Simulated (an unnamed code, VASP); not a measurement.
OsC6: VASP beside the unnamed code

```
Os C
1.0
     0.00000    3.20146    3.20146
     3.20146    0.00000    3.20146
     3.20146    3.20146    0.00000
Os C
1 6
Direct
  0.00000 0.00000 0.00000
  0.32224 0.67776 0.67776
  0.67776 0.32224 0.32224
  0.67776 0.32224 0.67776
  0.32224 0.67776 0.32224
  0.67776 0.67776 0.32224
  0.32224 0.32224 0.67776
```

Alike in both runs: functional PBE; k mesh 6 × 6 × 6; occupations gaussian, width 0.1 eV; no spin polarisation.

The unnamed code relaxed the structure, and its values are those at the end. VASP's run is a single point on that final structure, the one shown.

|  | VASP | unnamed code |
| --- | --- | --- |
| version | VASP 6.6.1 | unnamed code |
| potentials or method | VASP PAW PBE potentials, release 64 (Os_sv_GW, C_h) | scalar-relativistic, plane waves, PAW |
| plane-wave cutoff (eV) | 1300 | 420 |
| valence electrons in the cell | 40 | 40 |

The unnamed code gave:

```
gap on the k mesh at the Fermi level (eV) : 0.93
least direct gap on the mesh (eV)         : 0.93
pressure (GPa)                            : -0.1
rms of the force components (eV/Å)        : 0.004
```

Question: What did VASP give for the same quantities?

Answer: gap on the k mesh at the Fermi level (eV): 0.93; least direct gap on the mesh (eV): 0.93; pressure (GPa): 0.0; rms of the force components (eV/Å): 0.014.

With one functional, cell and mesh, what is left measures potentials, basis and numerics.

Neither program's run includes spin-orbit coupling.

Cost of the runs:

- unnamed code: 2.1 s of wall time on 1 thread of an Intel Xeon 6975P-C (Granite Rapids), started by `dft run input.yaml --threads 1 --pin off --max-ram 2048MiB --backend cpu --events-out ev --progress --plain --runs-dir out`.

Each time is that of a single run on a shared host, so it is rough. The unnamed code's time covers its whole relaxation, of 2 steps. The unnamed code was a development build. These times show the scale of the cost.
